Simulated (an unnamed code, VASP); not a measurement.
**GaN: VASP beside the unnamed code**

```
Ga N
1.0
     0.00000    2.24895    2.20397
     2.24895    0.00000    2.20397
     2.24895    2.24895    0.00000
Ga N
1 1
Direct
  0.00000 0.00000 0.00000
  0.25000 0.25000 0.25000
```

Change from the starting cell: uniaxial_z strain -2.0%.

Alike in both runs: task single point; functional r2SCAN; k mesh 10 × 10 × 10; non-collinear spin, spin-orbit coupling.

|  | VASP | unnamed code |
| --- | --- | --- |
| version | VASP 6.6.1 | unnamed code |
| potentials or method | VASP PAW PBE potentials, release 64 (Ga_d, N) | plane waves, PAW |
| plane-wave cutoff (eV) | 520 | 500 |
| occupations | gaussian, width 0.01 eV | fixed |
| valence electrons in the cell | 18 | 18 |

|  | VASP | unnamed code | unnamed code less VASP |
| --- | --- | --- | --- |
| pressure (GPa) | 5.3 | 4.1 | -1.16 |
| traceless stress, the component that is largest in VASP (GPa) | 1.66 | 1.66 | -0.001 |

VASP's potentials were made for PBE, not for r2SCAN.

Time and hardware:

|  | VASP | unnamed code |
| --- | --- | --- |
| wall time | not given | 8.4 s |
| run on | 1 core | 2 threads |
| processor | virtual AMD Turin | AMD EPYC 7R13 (Zen 3) |
| GPUs | none | 1 NVIDIA H100 GPU |
| launch command | `mpirun -np 1 vasp_ncl > vasp.out` | not recorded |

Each time is that of a single run on a host shared with other jobs, which can slow it. A time includes anything else that the run computed. The unnamed code was a development build.
